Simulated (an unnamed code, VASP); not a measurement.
Pt: VASP beside the unnamed code

```
CELL_PARAMETERS angstrom
2.70819 0.00000 0.00000
-1.35410 2.34536 0.00000
0.00000 0.00000 4.67740
ATOMIC_POSITIONS crystal
Pt 0.63618 0.27236 0.75000
Pt 0.36382 0.72764 0.25000
```

Change from the starting cell: mode 1 frozen in at +0.000 Å and mode 2 at -0.143 Å (largest displacements).

Alike in both runs: task single point; functional LDA; k mesh 18 × 18 × 10; occupations gaussian, width 0.15 eV; no spin polarisation.

|  | VASP | unnamed code |
| --- | --- | --- |
| version | VASP 6.6.1 | unnamed code |
| potentials or method | VASP PAW LDA potentials, release 64 (Pt_sv_GW) | scalar-relativistic, plane waves, PAW |
| plane-wave cutoff (eV) | 570 | 420 |
| valence electrons in the cell | 36 | 36 |

```csv
,VASP,unnamed code,unnamed code less VASP
gap on the k mesh at the Fermi level (eV),none,none,-
pressure (GPa),1.0,1.4,+0.38
"traceless stress, the component that is largest in VASP (GPa)",-3.14,-3.16,-0.020
rms of the force components (eV/Å),0.154,0.144,-0.0092
```

LDA's correlation is that of Perdew and Zunger in VASP and of Perdew and Wang (1992) in the unnamed code. Atom by atom the forces differ by 0.009 eV/Å (rms over components). A gap of «none» marks a metal or a gap that the smearing closes.

Spin-orbit coupling is off throughout.

Run times:

|  | VASP | unnamed code |
| --- | --- | --- |
| wall time | not given | 12 s |
| run on | 1 core | 1 thread |
| processor | Intel Xeon Platinum 8488C (Sapphire Rapids) | AMD EPYC 7R43 (Zen 3) |
| launch command | `mpirun -np 1 vasp_std > vasp.out` | `dft run input.yaml --threads 1 --pin off --max-ram 2048MiB --backend cpu --events-out ev --progress --plain --runs-dir out` |

Each run was timed once on a shared host, so it is rough. A time includes anything else that the run computed. The unnamed code was a development build. These times show the scale of the cost.
